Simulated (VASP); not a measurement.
Here is a VASP 6.6.1 calculation.

INCAR

```
SYSTEM = SiRu
  PREC = Accurate
  ENCUT = 500
  EDIFF = 1E-6
  ISMEAR = -1
  SIGMA = 0.05
  LREAL = .False.
  LASPH = .True.
  NELM = 120
  ALGO = Normal
  ISIF = 2
  LWAVE = .False.
  LCHARG = .False.
  GGA = PE
  NBANDS = 16
  GGA_COMPAT = .False.
```

KPOINTS

```
regular mesh
0
Gamma
  9 9 9
  0 0 0
```

POSCAR

```
SiRu
1.0
    2.8565946303      0.0000000000      0.0000000000
    0.0000000000      2.8565946303      0.0000000000
    0.0000000000      0.0000000000      2.8565946303
Ru Si
1 1
Direct
    0.0000000000      0.0000000000      0.0000000000
    0.5000000000      0.5000000000      0.5000000000
```

Potentials or basis: VASP PAW PBE potentials, release 64 (Ru_pv, Si).

The run is started by

```sh
$ cat potpaw_PBE.64/Ru_pv/POTCAR potpaw_PBE.64/Si/POTCAR > POTCAR
$ mpirun -np 1 vasp_std > vasp.out
```

Q: What does it give for the pressure?

A: 25.9 GPa.

Q: Predict the band gap on the k mesh.

A: Zero (band 9 reaches 14.80 eV, above the bottom of band 10 at 14.55 eV).

Timing: the PBE single point behind this (2 atoms in its input) took 4.7 s of wall time on one MPI rank of Intel Xeon 6975P-C (Granite Rapids). The host was shared with other jobs, which can slow a run.
